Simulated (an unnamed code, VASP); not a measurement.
**Two plane-wave programs on Rh**

```
CELL_PARAMETERS angstrom
0.00000 1.87683 1.87683
1.87683 0.00000 1.87683
1.87683 1.87683 0.00000
ATOMIC_POSITIONS crystal
Rh 0.00000 0.00000 0.00000
```

Alike in both runs: functional LDA; k mesh 17 × 17 × 17; occupations fermi-dirac, width 0.05 eV; no spin polarisation.

The unnamed code relaxed the structure, and its values are those at the end. VASP's run is a single point on that final structure, the one shown.

|  | VASP | unnamed code |
| --- | --- | --- |
| version | VASP 6.6.1 | unnamed code |
| potentials or method | VASP PAW LDA potentials, release 64 (Rh_sv_GW) | PAW with the unnamed code's default frozen-core files, scalar-relativistic |
| plane-wave cutoff (eV) | 620 | 420 |
| valence electrons in the cell | 17 | 17 |

```tsv
	VASP	unnamed code	unnamed code less VASP
pressure (GPa)	0.5	0.0	-0.48
```

LDA's correlation is that of Perdew and Zunger in VASP and of Perdew and Wang (1992) in the unnamed code.

Cost of the runs:

- unnamed code: 2.9 s of wall time on 1 thread of an Intel Xeon 6975P-C (Granite Rapids), started by `dft run input.yaml --threads 1 --pin off --max-ram 2048MiB --backend cpu --events-out ev --progress --plain --runs-dir out`.

Each run was timed once on a shared host, so it is rough. The unnamed code's time covers its whole relaxation, of 4 steps. The unnamed code was a development build. These times show the scale of the cost.
